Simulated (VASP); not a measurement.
# MgSe (F-43m) in VASP: further runs, part 2 of 2

VASP 6.6.1.

### Step 4. Single point, PBE (Ca replaced by Mg, lengths x 0.929, strained)

INCAR reads:

```
SYSTEM = MgSe
ALGO = Normal
EDIFF = 1E-6
ENCUT = 600
GGA = PE
GGA_COMPAT = .False.
ISIF = 2
ISMEAR = 0
LASPH = .True.
LCHARG = .False.
LREAL = .False.
LWAVE = .False.
NBANDS = 11
NELM = 120
PREC = Accurate
SIGMA = 0.02
```

KPOINTS reads:

```
k-points
0
Gamma
  8 8 8
  0 0 0
```

POSCAR reads:

```
MgSe
1.0
    0.0000000000      3.0608196791      3.0608196791
    3.0608196791      0.0000000000      3.0608196791
    3.0608196791      3.0608196791      0.0000000000
Mg Se
1 1
Direct
    0.0000000000      0.0000000000      0.0000000000
    0.7500000000      0.7500000000      0.7500000000
```

Potentials or basis: VASP PAW PBE potentials, release 64 (Mg, Se).

The run is started by

```bash
$ cat potpaw_PBE.64/Mg/POTCAR potpaw_PBE.64/Se/POTCAR > POTCAR
$ mpirun -np 1 vasp_std > vasp.out
```

OUTCAR:

```text
SYSTEM = MgSe
   EDIFF = 1E-6
   ENCUT = 600
   GGA = PE
   ISIF = 2
   ISMEAR = 0
   LASPH = .True.
   LREAL = .False.
   NELM = 120
   PREC = Accurate

 ion  position               nearest neighbor table
   1  0.000  0.000  0.000-   2 2.65   2 2.65   2 2.65   2 2.65
   2  0.750  0.750  0.750-   1 2.65   1 2.65   1 2.65   1 2.65

  LATTYP: Found a face centered cubic cell.
 ALAT       =     6.1216393582

  Lattice vectors:

 A1 = (   0.0000000000,   3.0608196791,   3.0608196791)
 A2 = (   3.0608196791,   0.0000000000,   3.0608196791)
 A3 = (   3.0608196791,   3.0608196791,   0.0000000000)

Analysis of symmetry for initial positions (statically):
=====================================================================
 Subroutine PRICEL returns:
 Original cell was already a primitive cell.

 Routine SETGRP: Setting up the symmetry group for a
 face centered cubic supercell.

 Subroutine GETGRP returns: Found 24 space group operations
 (whereof 24 operations were pure point group operations)
 out of a pool of 48 trial point group operations.

The static configuration has the point symmetry T_d .

Analysis of symmetry for dynamics (positions and initial velocities):
=====================================================================
 Subroutine PRICEL returns:
 Original cell was already a primitive cell.

 Routine SETGRP: Setting up the symmetry group for a
 face centered cubic supercell.

 Subroutine GETGRP returns: Found 24 space group operations
 (whereof 24 operations were pure point group operations)
 out of a pool of 48 trial point group operations.

The dynamic configuration has the point symmetry T_d .

 Subroutine INISYM returns: Found 24 space group operations
 (whereof 24 operations are pure point group operations),
 and found     1 'primitive' translations

----------------------------------------------------------------------------------------

                                     Primitive cell

  volume of cell :      57.3513

  direct lattice vectors                    reciprocal lattice vectors
[... 112 lines left out ...]
   GGA     = PE    functional components
   LHFCALC =     F    Hartree Fock is set to
   AEXX    =    0.0000 exact exchange contribution
   IVDW    =     0    specifies the selected vdW correction
   LEPSILON=     F    determine dielectric tensor
   LRPA    =     F    only Hartree local field effects (RPA)
 non-spin polarized calculation
 Gauss-broadening in eV      SIGMA  =   0.02
  energy-cutoff  :      600.00
  volume of cell :       57.35
 maximum number of plane-waves:      1930
   NGX = 17   NGY = 17   NGZ = 17

 number of electron       8.0000000 magnetization

 Free energy of the ion-electron system (eV)
  ---------------------------------------------------
  ext. energy  EPLUGINS =         0.00000000
  ---------------------------------------------------
  free energy    TOTEN  =        -7.49039497 eV

  energy without entropy =       -7.49039497  energy(sigma->0) =       -7.49039497

 E-fermi :   0.3205     XC(G=0):  -7.8592

 val. band max:        0.1852968640   @ k =   0.0000   0.0000   0.0000
 cond. band min:       2.4620544312   @ k =   0.0000   0.0000   0.0000
 fundamental gap:      2.2767575672
 Fermi energy:         0.3205312195

 k-point     1 :       0.0000    0.0000    0.0000
  band No.  band energies     occupation
      1     -11.1616      2.00000
      2       0.1853      2.00000
      3       0.1853      2.00000
      4       0.1853      2.00000
      5       2.4621      0.00000
      6       7.0768      0.00000
      7       7.0768      0.00000
      8       7.0768      0.00000
      9      10.2552      0.00000
     10      10.2552      0.00000
     11      11.2624      0.00000
[... 309 lines left out ...]
 k-point    24 :      -0.3750    0.2500    0.1250
  band No.  band energies     occupation
      1     -10.6381      2.00000
      2      -2.4377      2.00000
      3      -1.0630      2.00000
      4      -0.4455      2.00000
      5       5.3331      0.00000
      6       5.8840      0.00000
      7       7.8617      0.00000
      8       8.2564      0.00000
      9      10.0034      0.00000
     10      11.6626      0.00000
     11      13.0646      0.00000

 [... further k-points ...]
[... 5 lines left out ...]
  --------------------------------------------------------------------------------------
  -------------------------------------------------------------------------------------
  Total       -0.9057704     -0.9057704     -0.9057704      0.0000000     -0.0000000     -0.0000000
  in kB      -25.3037856    -25.3037856    -25.3037856      0.0000000     -0.0000000     -0.0000000
  external PRESSURE =     -25.3037856 kB  Pullay stress =       0.0000000 kB

 VOLUME and BASIS-vectors are now :
 -----------------------------------------------------------------------------
  energy-cutoff  :      600.00
  volume of cell :       57.35
      direct lattice vectors                 reciprocal lattice vectors
     0.000000000  3.060819679  3.060819679    -0.163354935  0.163354935  0.163354935
     3.060819679  0.000000000  3.060819679     0.163354935 -0.163354935  0.163354935
     3.060819679  3.060819679  0.000000000     0.163354935  0.163354935 -0.163354935

 POSITION                                       TOTAL-FORCE (eV/Angst)
 -----------------------------------------------------------------------------------
      0.00000      0.00000      0.00000         0.000000      0.000000      0.000000
      4.59123      4.59123      4.59123        -0.000000     -0.000000     -0.000000
 -----------------------------------------------------------------------------------
    total drift:                               -0.000000     -0.000000     -0.000000

  FREE ENERGIE OF THE ION-ELECTRON SYSTEM (eV)
  ---------------------------------------------------
  free  energy   TOTEN  =        -7.4903949687 eV

  energy  without entropy=       -7.4903949687  energy(sigma->0) =       -7.49039497
```

Wall time 10 s (1 thread of Intel Xeon 6975P-C (Granite Rapids), shared host); peak memory 0.21 GiB.

What came out:

* Free energy: -7.4904 eV
* Pressure: -2.5 GPa
* Band gap on the k mesh: 2.28 eV, direct

Levels at points of the mesh, in eV from the valence-band top:
```tsv
k point	band 1	band 2	band 3	band 4	band 5	band 6	band 7	band 8	band 9
(0.00, 0.00, 0.00)	-11.35	0.00	0.00	0.00	2.28	6.89	6.89	6.89	10.07
(0.50, 0.00, 0.00)	-10.90	-2.91	-0.33	-0.33	3.94	6.80	6.80	7.83	10.99
(0.50, 0.50, 0.00)	-10.75	-2.69	-0.99	-0.99	3.51	4.76	9.95	10.64	10.64
```

Caveat: the cell differs from its parent crystal (Ca replaced by Mg, lengths x 0.929, strained).

### Step 5. Single point, PBE (Ca replaced by Mg, lengths x 0.929, strained)

INCAR reads:

```
PREC = Accurate ; ENCUT = 600
EDIFF = 1E-6 ; ISMEAR = 0
SIGMA = 0.02 ; LREAL = False
LASPH = True ; NELM = 120
ALGO = Normal ; ISIF = 2
LWAVE = False ; LCHARG = False
GGA = PE ; NBANDS = 11
GGA_COMPAT = False
```

KPOINTS reads:

```
regular mesh
0
Gamma
  8 8 8
```

POSCAR reads:

```
MgSe
1.0
    0.0000000000      3.0872475507      3.0872475507
    3.0872475507      0.0000000000      3.0872475507
    3.0872475507      3.0872475507      0.0000000000
Mg Se
1 1
Direct
    0.0000000000      0.0000000000      0.0000000000
    0.7500000000      0.7500000000      0.7500000000
```

The run is started by

```bash
$ cat potpaw_PBE.64/Mg/POTCAR potpaw_PBE.64/Se/POTCAR > POTCAR
$ mpirun -np 1 vasp_std > vasp.out
```

It took 9.2 s on 1 thread of Intel Xeon 6975P-C (Granite Rapids), shared host; peak memory 0.21 GiB.

The run converged. Its results:

| Item | Value |
| --- | --- |
| Free energy | -7.4627 eV |
| Pressure | -3.4 GPa |
| Band gap on the k mesh | 2.17 eV, direct |

Levels at points of the mesh, in eV from the valence-band top:
| k point | band 2 | band 3 | band 4 | band 5 | band 6 | band 7 |
| --- | --- | --- | --- | --- | --- | --- |
| (0.00, 0.00, 0.00) | 0.00 | 0.00 | 0.00 | 2.17 | 6.83 | 6.83 |
| (0.50, 0.00, 0.00) | -2.83 | -0.32 | -0.32 | 3.85 | 6.76 | 6.76 |
| (0.50, 0.50, 0.00) | -2.62 | -0.96 | -0.96 | 3.53 | 4.71 | 9.74 |

Caveat: the cell differs from its parent crystal (Ca replaced by Mg, lengths x 0.929, strained).

### Step 6. Summary

| cell | k mesh | smearing | gap on the mesh (eV) | pressure (GPa) |
| --- | --- | --- | --- | --- |
| a = 4.329 Å, angles 60.0°, 2 atoms | 6 × 6 × 6 | gaussian 0.1 eV | 2.28 | -2.5 |
| a = 4.366 Å, angles 60.0°, 2 atoms | 6 × 6 × 6 | gaussian 0.1 eV | 2.17 | -3.4 |
| a = 4.329 Å, angles 60.0°, 2 atoms | 8 × 8 × 8 | gaussian 0.02 eV | 2.28 | -2.5 |
| a = 4.366 Å, angles 60.0°, 2 atoms | 8 × 8 × 8 | gaussian 0.02 eV | 2.17 | -3.4 |

Alike in all rows: task single point; level PBE; potentials or basis VASP PAW PBE potentials, release 64 (Mg, Se); no spin polarisation; cutoff (eV) 600.

Absolute energies hang on the potentials; compare differences alone.
